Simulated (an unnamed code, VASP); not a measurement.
One calculation of CsCl, two programs

The input INCAR:

```
PREC = Accurate
ENCUT = 500
EDIFF = 1E-6
ISMEAR = 0
SIGMA = 0.1
LREAL = F
LASPH = T
NELM = 120
ALGO = Normal
ISIF = 2
LWAVE = F
LCHARG = F
GGA = CA
NBANDS = 15
GGA_COMPAT = F
```

KPOINTS

```
Automatic mesh
0
Gamma
  4 4 4
```

File POSCAR:

```
CsCl
1.0
    0.0000000000      3.5100000000      3.5100000000
    3.5100000000      0.0000000000      3.5100000000
    3.5100000000      3.5100000000      0.0000000000
Cs Cl
1 1
Direct
    0.0000000000      0.0000000000      0.0000000000
    0.5000000000      0.5000000000      0.5000000000
```

Input for the unnamed code:

```yaml
crystal:
  lattice:
    - [0.0, 3.51, 3.51]
    - [3.51, 0.0, 3.51]
    - [3.51, 3.51, 0.0]
  atoms:
    - { symbol: Cs, position: [0.0, 0.0, 0.0] }
    - { symbol: Cl, position: [0.5, 0.5, 0.5] }
basis:
  ecutwfc: 420
kpoints:
  mp_grid: { grid: [4, 4, 4] }
hamiltonian:
  xc: lda
scf:
  occupations: { method: gaussian, width: 0.1 }
output:
  forces: true
  stress: true
  eigenvalues: true
```

Alike in both runs: task single point; functional LDA; k mesh 4 × 4 × 4; occupations gaussian, width 0.1 eV; no spin polarisation.

|  | VASP | unnamed code |
| --- | --- | --- |
| version | VASP 6.6.1 | unnamed code |
| potentials or method | VASP PAW LDA potentials, release 64 (Cs_sv, Cl), cutoff 500 eV | scalar-relativistic, plane waves, PAW |
| valence electrons in the cell | 16 | 16 |

```csv
,VASP,unnamed code,unnamed code less VASP
gap on the k mesh at the Fermi level (eV),4.48,4.47,-0.002
least direct gap on the mesh (eV),4.49,4.49,0.000
pressure (GPa),-1.7,-1.7,-0.01
```

LDA's correlation is that of Perdew and Zunger in VASP and of Perdew and Wang (1992) in the unnamed code.

Neither program's run includes spin-orbit coupling.

Run times:

|  | unnamed code | VASP |
| --- | --- | --- |
| wall time | 1.5 s | not given |
| run on | 1 thread | 1 core |
| processor | Arm Neoverse N1 | AMD EPYC 7R43 (Zen 3) |
| launch command | `dft run input.yaml --threads 1 --pin off --max-ram 2560MiB --backend cpu --events-out ev --progress --plain --runs-dir out` | `mpirun -np 1 vasp_std > vasp.out` |

Each time is that of a single run on a shared host, so it is rough. A time includes anything else that the run computed. The unnamed code was a development build.
